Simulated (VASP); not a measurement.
A run of VASP 6.6.1:

The input INCAR:

```
SYSTEM = K2S
PREC = Accurate
ENCUT = 550
EDIFF = 1E-8
ISMEAR = 0
SIGMA = 0.01
LREAL = .FALSE.
LASPH = .TRUE.
NELM = 120
ALGO = Normal
ISIF = 2
LWAVE = .FALSE.
LCHARG = .FALSE.
METAGGA = R2SCAN
LMIXTAU = .TRUE.
NBANDS = 19
IBRION = 6
NFREE = 2
POTIM = 0.015
NSW = 1
GGA_COMPAT = .FALSE.
```

The input KPOINTS:

```
regular mesh
0
G
  6 6 6
  0 0 0
```

Contents of POSCAR:

```
K2S
1.0
    3.2987237897      3.2987237897      0.0000000000
   -3.2987237897      3.2987237897      0.0000000000
    0.0000000000      3.2987237897      3.2987237897
K S
2 1
Direct
    0.2500000000      0.7500000000      0.5000000000
    0.7500000000      0.2500000000      0.5000000000
    0.0000000000      0.0000000000      0.0000000000
```

Potentials or basis: VASP PAW PBE potentials, release 64 (K_sv, S).

Launch:

```bash
$ cat potpaw_PBE.64/K_sv/POTCAR potpaw_PBE.64/S/POTCAR > POTCAR
$ mpirun -np 1 vasp_std > vasp.out
```

Hardware: 1 thread of Intel(R) Xeon(R) 6975P-C (Granite Rapids), on a shared host.

**Question.** Estimate the wall time of this run.

**Answer.** Run time: 13 min on 1 thread of Intel(R) Xeon(R) 6975P-C (Granite Rapids), on a shared host, peak memory 0.28 GiB. Counts: scf iterations 70, k points 16.
